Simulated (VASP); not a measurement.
**SiGe: single point with PBEsol**

Crystal: SiGe.

```xyz
16
Lattice="7.3725 0.0000 0.0000 -3.6862 6.3848 0.0000 0.0000 0.0000 6.1307" Properties=species:S:1:pos:R:3 pbc="T T T"
Ge    0.0245    0.0273    0.0075
Ge   -0.0189    0.0040    3.0644
Ge   -1.8791    3.1699   -0.0210
Ge   -1.8848    3.0976    3.0576
Ge    3.7292    0.0184   -0.0068
Ge    3.7082    0.0536    3.0619
Ge    1.8018    3.1900   -0.0600
Ge    1.9176    3.2052    3.1026
Si   -0.0317    2.1085    1.4867
Si    1.8381    1.0376    4.7001
Si   -1.8121    5.3298    1.5855
Si   -0.0785    4.2740    4.6208
Si    3.6733    2.1427    1.4812
Si    5.5279    1.0843    4.6077
Si    1.9034    5.3167    1.5354
Si    3.6571    4.2547    4.6476
```

```
Program             : VASP 6.6.1
Task                : single point
Functional          : PBEsol
Potentials or basis : VASP PAW PBE potentials, release 64 (Ge_d, Si)
Cutoff              : 410 eV
k mesh              : 3 × 3 × 3
Occupations         : fermi-dirac, width 0.02 eV
Spin                : no spin polarisation
```

```yaml
Pressure: -1.2 GPa
Largest_force: 0.491 eV/Å
Band_gap_on_the_k_mesh: zero (bands 72 and 73 overlap by 1.25 eV)
```

Forces on the atoms (eV/Å):
```
Ge  -0.048 -0.243 -0.005
Ge   0.224 -0.016  0.179
Ge   0.036  0.298  0.096
Ge   0.144  0.428 -0.111
Ge   0.002 -0.218  0.119
Ge  -0.078 -0.193  0.017
Ge  -0.180  0.096  0.287
Ge  -0.399 -0.118 -0.260
Si   0.224  0.249  0.268
Si   0.089  0.072 -0.422
Si  -0.079 -0.166 -0.026
Si   0.188 -0.008 -0.167
Si  -0.161 -0.029  0.101
Si   0.095 -0.260  0.014
Si  -0.300 -0.084 -0.011
Si   0.243  0.192 -0.079
```

Stress tensor (GPa, compression positive):
```
-0.73  0.47  0.01
 0.47 -0.55  0.02
 0.01  0.02 -2.32
```

Levels at points of the mesh, in eV from the Fermi level:
```
           k point  band 70  band 71  band 72  band 73  band 74  band 75
(0.00, 0.00, 0.00)     0.63     0.63     0.91     0.94     0.96     1.21
```

It took 4.3 min on 1 thread of Intel(R) Xeon(R) Platinum 8259CL CPU @ 2.50GHz (Skylake/Cascade Lake) (shared host), peak memory 0.4 GiB.

Caveat: the atoms stand as in a frame of molecular dynamics; the PAW data sets were made with another functional, which shifts forces and pressure a little.
